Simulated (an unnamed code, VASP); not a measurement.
SbO4 in VASP and in the unnamed code

Contents of INCAR:

```
SYSTEM = SbO4
PREC     = Accurate       ! precision mode
ENCUT    = 700            ! plane-wave cutoff, eV
EDIFF    = 1E-7           ! SCF threshold, eV
ISMEAR   = 0              ! smearing method
SIGMA    = 0.1            ! smearing width, eV
LREAL    = .False.        ! projectors in reciprocal space
LASPH    = .True.         ! aspherical terms in the spheres
NELM     = 120            ! most SCF steps
ALGO     = Normal         ! electronic algorithm
ISIF     = 3              ! what is computed and relaxed
LWAVE    = .False.        ! write WAVECAR
LCHARG   = .False.        ! write CHGCAR
GGA      = PE             ! functional
IBRION   = 2              ! ionic algorithm
NSW      = 90             ! ionic steps
EDIFFG   = -0.04          ! ionic threshold
GGA_COMPAT= .False.      
NELMIN   = 4
```

Contents of KPOINTS:

```
regular mesh
0
Gamma
  6 6 4
  0 0 0
```

File POSCAR:

```
SbO4
1.0
    4.0505045400      0.0000000000      0.0000000000
   -2.0252522700      3.5078398300      0.0000000000
    0.0000000000      0.0000000000      5.6472929000
Sb O
1 4
Direct
    0.0000000000      0.0000000000      0.5000000000
    0.0000000000      0.0000000000      0.2027633600
    0.0000000000      0.0000000000      0.7972366400
    0.3333333300      0.6666666700      0.0000000000
    0.6666666700      0.3333333300      0.0000000000
```

Input for the unnamed code:

```yaml
crystal:
  lattice:
    - [4.05050454, 0.0, 0.0]
    - [-2.02525227, 3.50783983, 0.0]
    - [0.0, 0.0, 5.6472929]
  atoms:
    - { symbol: Sb, position: [0.0, 0.0, 0.5] }
    - { symbol: O, position: [0.0, 0.0, 0.20276336] }
    - { symbol: O, position: [0.0, 0.0, 0.79723664] }
    - { symbol: O, position: [0.33333333, 0.66666667, 0.0] }
    - { symbol: O, position: [0.66666667, 0.33333333, 0.0] }
basis:
  ecutwfc: 420
kpoints:
  mp_grid: { grid: [6, 6, 4] }
hamiltonian:
  xc: pbe
scf:
  occupations: { method: gaussian, width: 0.1 }
  lower_state_search: "off"
output:
  forces: true
  stress: true
  eigenvalues: true
relax:
  adjacent_minimum: "off"
  f_tol: 0.04
  max_steps: 70
  cell: { stress_tol: 0.4 }
```

Alike in both runs: task relaxation of cell and atoms; functional PBE; k mesh 6 × 6 × 4; occupations gaussian, width 0.1 eV; no spin polarisation.

|  | VASP | unnamed code |
| --- | --- | --- |
| version | VASP 6.6.1 | unnamed code |
| potentials or method | VASP PAW PBE potentials, release 64 (Sb_d_GW, O) | scalar-relativistic, plane waves, PAW |
| plane-wave cutoff (eV) | 700 | 420 |
| valence electrons in the cell | 39 | 39 |

|  | VASP | unnamed code | unnamed code less VASP |
| --- | --- | --- | --- |
| gap on the k mesh at the Fermi level, each at its own relaxed structure (eV) | none | none | - |
| relaxed volume (Å³/atom) | 13.92 | 16.24 | +2.316 |
| relaxed length of the cell vector where the two differ most in proportion (Å) | 7.922 | 9.391 | +1.4684 |

A gap of «none» marks a metal or a gap that the smearing closes. One of these differences is far larger than is usual between the two programs; its cause wasn't traced.

Neither program's run includes spin-orbit coupling.

Cost of the runs:

- unnamed code: 46 s of wall time on 1 thread of an Intel Xeon Platinum 8488C (Sapphire Rapids), started by `dft run input.yaml --threads 1 --pin off --max-ram 2560MiB --backend cpu --events-out ev --progress --plain --runs-dir out`.

Each run was timed once on a host shared with other jobs, which can slow it. The unnamed code's time covers its whole relaxation, of 27 steps. The unnamed code was a development build.
